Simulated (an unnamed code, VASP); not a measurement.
TePb: VASP beside the unnamed code

The input INCAR:

```
ALGO = Normal
EDIFF = 1E-6
ENCUT = 520
GGA = PS
ISIF = 2
ISMEAR = 0
LASPH = True
LCHARG = False
LREAL = False
LWAVE = False
NBANDS = 17
NELM = 100
PREC = Accurate
SIGMA = 0.05
```

Contents of KPOINTS:

```
k-points
0
Gamma
  8 8 8
```

The input POSCAR:

```
TePb
1.0
    0.0000000000      3.2270000000      3.2270000000
    3.2270000000      0.0000000000      3.2270000000
    3.2270000000      3.2270000000      0.0000000000
Te Pb
1 1
Direct
    0.4863048733      0.5000000000      0.5000000000
    0.0000000000      0.0000000000      0.0000000000
```

Input for the unnamed code:

```yaml
crystal:
  lattice:
    - [0.0, 3.227, 3.227]
    - [3.227, 0.0, 3.227]
    - [3.227, 3.227, 0.0]
  atoms:
    - { symbol: Te, position: [0.4863048733, 0.5, 0.5] }
    - { symbol: Pb, position: [0.0, 0.0, 0.0] }
basis:
  ecutwfc: 420
kpoints:
  mp_grid: { grid: [8, 8, 8] }
hamiltonian:
  xc: pbesol
scf:
  occupations: { method: gaussian, width: 0.05 }
output:
  forces: true
  stress: true
  eigenvalues: true
```

Change from the starting cell: all Te atoms moved +0.062 Å, as atom 1 towards its neighbour atom 1 (Te) at 4.564 Å.

Alike in both runs: task single point; functional PBEsol; k mesh 8 × 8 × 8; occupations gaussian, width 0.05 eV; no spin polarisation.

|  | VASP | unnamed code |
| --- | --- | --- |
| version | VASP 6.6.1 | unnamed code |
| potentials or method | VASP PAW PBE potentials, release 64 (Te, Pb_d) | scalar-relativistic, plane waves, PAW |
| plane-wave cutoff (eV) | 520 | 420 |
| valence electrons in the cell | 20 | 30 |

```tsv
	VASP	unnamed code	unnamed code less VASP
gap on the k mesh at the Fermi level (eV)	0.67	0.66	-0.004
least direct gap on the mesh (eV)	0.67	0.66	-0.004
pressure (GPa)	-0.2	-0.2	+0.03
rms of the force components (eV/Å)	0.018	0.018	-0.0006
```

VASP's potentials were made for PBE, not for PBEsol. Atom by atom the forces differ by 0.001 eV/Å (rms over components). The functional is the same, so the differences come from potentials, cutoffs and numerics. VASP's potentials hold 20 valence electrons a cell and the unnamed code's 30, so a difference there can come from the potentials and not from the codes.

Neither program's run includes spin-orbit coupling.
